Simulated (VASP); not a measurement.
# Si: single point with PBE

Si:

```
CELL_PARAMETERS angstrom
0.00000 2.75752 2.75752
2.75752 0.00000 2.75752
2.75752 2.75752 0.00000
ATOMIC_POSITIONS crystal
Si 0.00000 0.00000 0.00000
Si 0.25000 0.25000 0.25000
```

```json
{
 "Program": "VASP 6.6.1",
 "Task": "single point",
 "Functional": "PBE",
 "Potentials or basis": "VASP PAW PBE potentials, release 64 (Si)",
 "Cutoff": "520 eV",
 "k mesh": "13 × 13 × 13",
 "Occupations": "fermi-dirac, width 0.05 eV",
 "Spin": "no spin polarisation",
 "Dipole correction": "no",
 "Further INCAR settings": "ALGO = Normal; EDIFF = 1e-06; NBANDS = 11"
}
```

```
Pressure               : -2.1 GPa
Band gap on the k mesh : 0.68 eV (least direct gap 2.54 eV)
```

Levels at points of the mesh, in eV from the valence-band top:
| k point | band 2 | band 3 | band 4 | band 5 | band 6 | band 7 |
| --- | --- | --- | --- | --- | --- | --- |
| (0.00, 0.00, 0.00) | 0.00 | 0.00 | 0.00 | 2.55 | 2.55 | 2.55 |

Wall time 19 s on 1 thread of Intel(R) Xeon(R) Platinum 8488C (Sapphire Rapids), with other jobs on the host, peak memory 0.17 GiB.

Caveat: an odd mesh through Γ misses points on the zone boundary, where band edges can lie.
